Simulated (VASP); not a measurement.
Input of a VASP 6.6.1 run:

File INCAR:

```
SYSTEM = Hf2Ge3Ru
ALGO     = Normal         ! electronic algorithm
EDIFF    = 1E-6           ! SCF threshold, eV
ENCUT    = 520            ! plane-wave cutoff, eV
GGA      = PE             ! functional
ISIF     = 2              ! what is computed and relaxed
ISMEAR   = 0              ! smearing method
LASPH    = .True.         ! aspherical terms in the spheres
LCHARG   = .False.        ! write CHGCAR
LREAL    = .False.        ! projectors in reciprocal space
LWAVE    = .False.        ! write WAVECAR
NBANDS   = 47             ! bands
NELM     = 80             ! most SCF steps
PREC     = Accurate       ! precision mode
SIGMA    = 0.1            ! smearing width, eV
```

Contents of KPOINTS:

```
k-points
0
Gamma
  6 6 2
  0 0 0
```

File POSCAR:

```
Hf2Ge3Ru
1.0
    3.5216774155      0.0000000000      0.0000000000
    0.0000000000      3.5216774155      0.0000000000
    0.0000000000      0.0000000000      8.9441628807
Hf Ge Ru
2 3 1
Direct
    0.0000000000      0.5000000000      0.7529464630
    0.5000000000      0.0000000000      0.2470535370
    0.5000000000      0.5000000000      0.0000000000
    0.0000000000      0.5000000000      0.4227847863
    0.5000000000      0.0000000000      0.5772152137
    0.0000000000      0.0000000000      0.0000000000
```

Potentials or basis: VASP PAW PBE potentials, release 64 (Hf_pv, Ge_d, Ru_pv).

Run with:

```console
$ cat potpaw_PBE.64/Hf_pv/POTCAR potpaw_PBE.64/Ge_d/POTCAR potpaw_PBE.64/Ru_pv/POTCAR > POTCAR
$ mpirun -np 1 vasp_std > vasp.out
```

(1) Predict the largest force.

(2) What does it give for the pressure?

(3) What does it give for the band gap on the k mesh?

## Answers

(1) 0.046 eV/Å.

(2) -0.1 GPa.

(3) zero (bands 38 and 39 overlap by 1.18 eV).

Caveat: spin-orbit coupling is left out, which moves the levels of the heavy elements.

Cost: the PBE single point behind this (6 atoms in its input) took 2.5 min of wall time on one MPI rank of Intel Xeon Platinum 8488C (Sapphire Rapids). The host was shared with other jobs, which can slow a run.
